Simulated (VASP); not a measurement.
The system is SnO.

```
CELL_PARAMETERS angstrom
3.86388 0.00000 0.00000
0.00000 3.86388 0.00000
0.00000 0.00000 4.95122
ATOMIC_POSITIONS crystal
Sn 0.50000 0.00000 0.76463
Sn 0.00000 0.50000 0.23537
O 0.00000 0.00000 0.00000
O 0.50000 0.50000 0.00000
```

Base run:

```yaml
Program: VASP 6.6.1
Functional: PBEsol
Dispersion: D4
Potentials_or_basis: VASP PAW PBE potentials, release 64 (Sn_d, O_h)
Cutoff: 1340 eV
k_mesh: 7 × 7 × 6
Occupations: fermi-dirac, width 0.05 eV
Spin: no spin polarisation
```

Its results: band gap on the k mesh 0.50 eV (least direct gap 1.94 eV); pressure -4.9 GPa; largest force 0.362 eV/Å.

Problem. The run is repeated on the same cell with these changes: functional from PBEsol to PBE; dispersion from D4 to D3(BJ). What comes out?

Solution. Band gap on the k mesh 0.52 eV (least direct gap 2.00 eV); pressure -1.8 GPa; largest force 0.068 eV/Å.

Several settings changed at once.

Caveats: semilocal functionals underestimate gaps, and a narrow one can read as zero; spin-orbit coupling is left out, which moves the levels of the heavy elements; the cell stands under tension (at least some runs); the PAW data sets were made with another functional, which shifts forces and pressure a little (at least some runs).

A k mesh can miss the band edges.

Wall time of the runs with 4 atoms in the input: PBEsol+D4 single point, 2.7 min on one MPI rank of Intel Xeon 6975P-C (Granite Rapids); PBE+D3(BJ) single point, 2.9 min on one MPI rank of AMD EPYC 9R45 (Zen 5). Launch command: `mpirun -np 1 vasp_std > vasp.out`. This isn't a like-for-like benchmark. The hosts were shared with other jobs.
